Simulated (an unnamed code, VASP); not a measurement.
**ZnSnP2 in VASP and in the unnamed code**

The input INCAR:

```
PREC = Accurate
ENCUT = 500
EDIFF = 1E-6
ISMEAR = 0
SIGMA = 0.02
LREAL = False
LASPH = True
NELM = 120
ALGO = Normal
ISIF = 2
LWAVE = False
LCHARG = True
GGA = PS
LELF = True
LVHAR = True
NBANDS = 46
GGA_COMPAT = False
```

File KPOINTS:

```
regular mesh
0
Gamma
  4 4 4
```

The input POSCAR:

```
ZnSnP2
1.0
   -2.8107156505      2.8107156505      5.6411332571
    2.8107156505     -2.8107156505      5.6411332571
    2.8107156505      2.8107156505     -5.6411332571
Zn Sn P
2 2 4
Direct
    0.7500000000      0.2500000000      0.5000000000
    0.0000000000      0.0000000000      0.0000000000
    0.2500000000      0.7500000000      0.5000000000
    0.5000000000      0.5000000000      0.0000000000
    0.3750000000      0.3504865976      0.4754865976
    0.6495134024      0.1250000000      0.0245134024
    0.1004865976      0.6250000000      0.9754865976
    0.8750000000      0.8995134024      0.5245134024
```

Input for the unnamed code:

```yaml
crystal:
  lattice:
    - [-2.8107156505, 2.8107156505, 5.6411332571]
    - [2.8107156505, -2.8107156505, 5.6411332571]
    - [2.8107156505, 2.8107156505, -5.6411332571]
  atoms:
    - { symbol: Zn, position: [0.75, 0.25, 0.5] }
    - { symbol: Zn, position: [0.0, 0.0, 0.0] }
    - { symbol: Sn, position: [0.25, 0.75, 0.5] }
    - { symbol: Sn, position: [0.5, 0.5, 0.0] }
    - { symbol: P, position: [0.375, 0.3504865976, 0.4754865976] }
    - { symbol: P, position: [0.6495134024, 0.125, 0.0245134024] }
    - { symbol: P, position: [0.1004865976, 0.625, 0.9754865976] }
    - { symbol: P, position: [0.875, 0.8995134024, 0.5245134024] }
basis:
  ecutwfc: 420
kpoints:
  mp_grid: { grid: [4, 4, 4] }
  band_path:
    path:
      - [0.0, 0.0, 0.0]
      - [0.0, 0.0, 0.5]
      - [0.25, 0.25, 0.25]
      - [0.0, 0.5, 0.0]
      - [0.5, 0.5, -0.5]
      - [0.3120641933, 0.6879358067, -0.3120641933]
      - [-0.3120641933, 0.3120641933, 0.3120641933]
      - [-0.1241283865, 0.1241283865, 0.5]
      - [0.5, 0.5, -0.1241283865]
    npoints: 1
hamiltonian:
  xc: pbesol
scf:
  occupations: { method: gaussian, width: 0.02 }
  n_extra_bands: 7
output:
  forces: true
  stress: true
  eigenvalues: true
```

Alike in both runs: task single point; functional PBEsol; k mesh 4 × 4 × 4; occupations gaussian, width 0.02 eV; no spin polarisation.

|  | VASP | unnamed code |
| --- | --- | --- |
| version | VASP 6.6.1 | unnamed code |
| potentials or method | VASP PAW PBE potentials, release 64 (Zn, Sn_d, P) | scalar-relativistic, plane waves, PAW |
| plane-wave cutoff (eV) | 500 | 420 |
| valence electrons in the cell | 72 | 72 |

```csv
,VASP,unnamed code,unnamed code less VASP
gap on the k mesh at the Fermi level (eV),0.81,0.80,-0.012
least direct gap on the mesh (eV),0.81,0.80,-0.012
pressure (GPa),0.0,0.0,-0.06
rms of the force components (eV/Å),0.013,0.004,-0.0096
```

VASP's potentials were made for PBE, not for PBEsol. Atom by atom the forces differ by 0.010 eV/Å (rms over components). With one functional, cell and mesh, what is left measures potentials, basis and numerics.

How long it took:

|  | VASP | unnamed code |
| --- | --- | --- |
| wall time | not given | 2.1 s |
| run on | 1 core | 4 threads |
| processor | Intel Xeon Platinum 8175M (Skylake/Cascade Lake) | Intel Xeon 6975P-C (Granite Rapids) |
| launch command | `mpirun -np 1 vasp_std > vasp.out` | `dft run input.yaml --threads 4 --pin off --max-ram 10240MiB --backend cpu --events-out ev --progress --plain --runs-dir out` |

Each time is that of a single run on a host shared with other jobs, which can slow it. A time includes anything else that the run computed. The unnamed code was a development build. These times show the scale of the cost.
